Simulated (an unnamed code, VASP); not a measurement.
# AlN: VASP beside the unnamed code

The input INCAR:

```
ALGO = Normal
DIPOL = 0.5 0.5 0.500
EDIFF = 1E-7
EDIFFG = -0.02
ENCUT = 520
GGA = PE
IBRION = 2
IDIPOL = 3
ISIF = 2
ISMEAR = 0
KPAR = 4
LASPH = T
LCHARG = F
LDIPOL = T
LREAL = Auto
LWAVE = F
NELM = 60
NSW = 80
PREC = Accurate
SIGMA = 0.05
```

File KPOINTS:

```
k-points
0
Gamma
  9 6 1
```

The input POSCAR:

```
AlN
1.0
    3.1302084195      0.0000000000      0.0000000000
    0.0000000000      5.0180433204      0.0000000000
    0.0000000000      0.0000000000     26.7469733786
Al N
10 10
Direct
    0.0000000000      0.0007657741      0.2804055582
    0.5000000000      0.5007657741      0.3141893185
    0.5000000000      0.0007657741      0.3817568390
    0.0000000000      0.5007657741      0.4155405993
    0.0000000000      0.0007657741      0.4831081199
    0.5000000000      0.5007657741      0.5168918801
    0.5000000000      0.0007657741      0.5844594007
    0.0000000000      0.5007657741      0.6182431610
    0.0000000000      0.0007657741      0.6858106815
    0.5000000000      0.5007657741      0.7195944418
    0.0000000000      0.6192342259      0.2804055582
    0.5000000000      0.1192342259      0.3141893185
    0.5000000000      0.6192342259      0.3817568390
    0.0000000000      0.1192342259      0.4155405993
    0.0000000000      0.6192342259      0.4831081199
    0.5000000000      0.1192342259      0.5168918801
    0.5000000000      0.6192342259      0.5844594007
    0.0000000000      0.1192342259      0.6182431610
    0.0000000000      0.6192342259      0.6858106815
    0.5000000000      0.1192342259      0.7195944418
```

Input for the unnamed code:

```yaml
crystal:
  lattice:
    - [3.1302084195, 0.0, 0.0]
    - [0.0, 5.0180433204, 0.0]
    - [0.0, 0.0, 26.7469733786]
  atoms:
    - { symbol: Al, position: [0.0, 0.0007657741, 0.2804055582] }
    - { symbol: "N", position: [0.0, 0.6192342259, 0.2804055582] }
    - { symbol: Al, position: [0.5, 0.5007657741, 0.3141893185] }
    - { symbol: "N", position: [0.5, 0.1192342259, 0.3141893185] }
    - { symbol: Al, position: [0.5, 0.0007657741, 0.381756839] }
    - { symbol: "N", position: [0.5, 0.6192342259, 0.381756839] }
    - { symbol: Al, position: [0.0, 0.5007657741, 0.4155405993] }
    - { symbol: "N", position: [0.0, 0.1192342259, 0.4155405993] }
    - { symbol: Al, position: [0.0, 0.0007657741, 0.4831081199] }
    - { symbol: "N", position: [0.0, 0.6192342259, 0.4831081199] }
    - { symbol: Al, position: [0.5, 0.5007657741, 0.5168918801] }
    - { symbol: "N", position: [0.5, 0.1192342259, 0.5168918801] }
    - { symbol: Al, position: [0.5, 0.0007657741, 0.5844594007] }
    - { symbol: "N", position: [0.5, 0.6192342259, 0.5844594007] }
    - { symbol: Al, position: [0.0, 0.5007657741, 0.618243161] }
    - { symbol: "N", position: [0.0, 0.1192342259, 0.618243161] }
    - { symbol: Al, position: [0.0, 0.0007657741, 0.6858106815] }
    - { symbol: "N", position: [0.0, 0.6192342259, 0.6858106815] }
    - { symbol: Al, position: [0.5, 0.5007657741, 0.7195944418] }
    - { symbol: "N", position: [0.5, 0.1192342259, 0.7195944418] }
basis:
  ecutwfc: 420
kpoints:
  mp_grid: { grid: [9, 6, 1] }
hamiltonian:
  xc: pbe
scf:
  occupations: { method: gaussian, width: 0.05 }
output:
  forces: true
  eigenvalues: true
relax:
  adjacent_minimum: "off"
  f_tol: 0.02
  max_steps: 60
efield:
  axis: 3
  dipole_correction: true
  ramp_width: 0.04
```

Alike in both runs: task relaxation of the atoms; functional PBE; k mesh 9 × 6 × 1; occupations gaussian, width 0.05 eV; no spin polarisation.

```csv
,VASP,unnamed code
version,VASP 6.6.1,unnamed code
potentials or method,"VASP PAW PBE potentials, release 64 (Al, N)","scalar-relativistic, plane waves, PAW"
plane-wave cutoff (eV),520,420
valence electrons in the cell,80,80
```

|  | VASP | unnamed code | unnamed code less VASP |
| --- | --- | --- | --- |
| gap on the k mesh at the Fermi level, each at its own relaxed structure (eV) | 2.69 | 2.69 | +0.002 |

Time and hardware:

- unnamed code: 107 s of wall time on 4 threads of an Arm Neoverse V1, started by `dft run input.yaml --threads 4 --pin off --max-ram 8192MiB --backend cpu --events-out ev --progress --plain --runs-dir out`.

Each time is that of a single run on a host shared with other jobs, which can slow it. The unnamed code's time covers its whole relaxation, of 6 steps. The unnamed code was a development build.
